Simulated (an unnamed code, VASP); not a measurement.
# One calculation of TePdSe, two programs

File INCAR:

```
SYSTEM = TePdSe
ALGO = Normal
DIPOL = 0.5 0.5 0.296
EDIFF = 1E-7
ENCUT = 520
GGA = PS
IDIPOL = 3
ISIF = 2
ISMEAR = 0
LASPH = .True.
LCHARG = .False.
LDIPOL = .True.
LREAL = .False.
LWAVE = .False.
NBANDS = 18
NELM = 60
PREC = Accurate
SIGMA = 0.01
```

File KPOINTS:

```
k-points
0
Gamma
  3 3 1
  0 0 0
```

POSCAR

```
TePdSe
1.0
    3.8429870196      0.0000000000      0.0000000000
   -1.9214935098      3.3281243854      0.0000000000
    0.0000000000      0.0000000000     30.3684122128
Pd Se Te
1 1 1
Direct
    0.0000000000      0.0000000000      0.2978295464
    0.3333333333      0.6666666667      0.3402734781
    0.6666666667      0.3333333333      0.2509786902
```

Input for the unnamed code:

```yaml
crystal:
  lattice:
    - [3.8429870196, 0.0, 0.0]
    - [-1.9214935098, 3.3281243854, 0.0]
    - [0.0, 0.0, 30.3684122128]
  atoms:
    - { symbol: Pd, position: [0.0, 0.0, 0.2978295464] }
    - { symbol: Se, position: [0.3333333333, 0.6666666667, 0.3402734781] }
    - { symbol: Te, position: [0.6666666667, 0.3333333333, 0.2509786902] }
  periodic: [true, true, false]
kpoints:
  mp_grid: { grid: [3, 3, 1] }
hamiltonian:
  xc: pbesol
scf:
  occupations: { method: fixed }
  n_extra_bands: 4
output:
  forces: true
  stress: true
  eigenvalues: true
```

Alike in both runs: task single point; functional PBEsol; k mesh 3 × 3 × 1; no spin polarisation.

|  | VASP | unnamed code |
| --- | --- | --- |
| version | VASP 6.6.1 | unnamed code |
| potentials or method | VASP PAW PBE potentials, release 64 (Pd, Se, Te) | plane waves |
| plane-wave cutoff (eV) | 520 | 420 |
| occupations | gaussian, width 0.01 eV | fixed |
| valence electrons in the cell | 22 | 50 |

The unnamed code gave:

* gap on the k mesh at the Fermi level (eV): 0.39
* rms of the force components (eV/Å): 0.206

Q: What did VASP give for the same quantities?

A: gap on the k mesh at the Fermi level (eV): 0.39; rms of the force components (eV/Å): 0.205.

VASP's potentials were made for PBE, not for PBEsol. Atom by atom the forces differ by 0.003 eV/Å (rms over components). VASP's potentials hold 22 valence electrons a cell and the unnamed code's 50, so a difference there can come from the potentials and not from the codes.

The k mesh is coarse, so the values compare programs but aren't converged. Spin-orbit coupling is off throughout.

Run times:

|  | unnamed code | VASP |
| --- | --- | --- |
| wall time | 2.5 s | not given |
| run on | 4 threads | 1 core |
| processor | Arm Neoverse N1 | AMD EPYC 7R43 (Zen 3) |
| launch command | `dft run input.yaml --threads 4 --pin off --max-ram 4608MiB --backend cpu --events-out ev --progress --plain --runs-dir out` | `mpirun -np 1 vasp_std > vasp.out` |

Each run was timed once on a host shared with other jobs, which can slow it. A time includes anything else that the run computed. The unnamed code was a development build. These times show the scale of the cost.
